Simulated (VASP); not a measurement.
Here is a VASP 6.6.1 calculation.

The input INCAR:

```
  ALGO = Normal
  EDIFF = 1E-7
  ENCUT = 520
  ISIF = 2
  ISMEAR = -1
  LASPH = True
  LCHARG = False
  LREAL = False
  LWAVE = False
  NBANDS = 14
  NELM = 80
  PREC = Accurate
  SIGMA = 0.05
```

File KPOINTS:

```
k-points
0
Gamma
  9 9 9
```

Contents of POSCAR:

```
TiB
1.0
    0.0000000000      2.1010000000      2.1010000000
    2.1010000000      0.0000000000      2.1010000000
    2.1010000000      2.1010000000      0.0000000000
Ti B
1 1
Direct
   -0.1296551642      0.3093124703      0.4101711090
    0.3796551642     -0.0593124703     -0.1601711090
```

Potentials or basis: VASP PAW LDA potentials, release 64 (Ti_sv, B).

Run with:

```bash
$ cat potpaw_LDA.64/Ti_sv/POTCAR potpaw_LDA.64/B/POTCAR > POTCAR
$ mpirun -np 1 vasp_std > vasp.out
```

(1) What does it give for the largest force?

(2) Estimate the pressure.

## Answers

(1) 5.704 eV/Å.

(2) 59.5 GPa.

Caveat: forces of over 1 eV/Å act on the atoms, so gaps and moduli don't describe the material at rest.

Run time: the LDA single point behind this (2 atoms in its input) took 23 s of wall time on one MPI rank of Intel Xeon Platinum 8488C (Sapphire Rapids). The host was shared, so the time is rough.
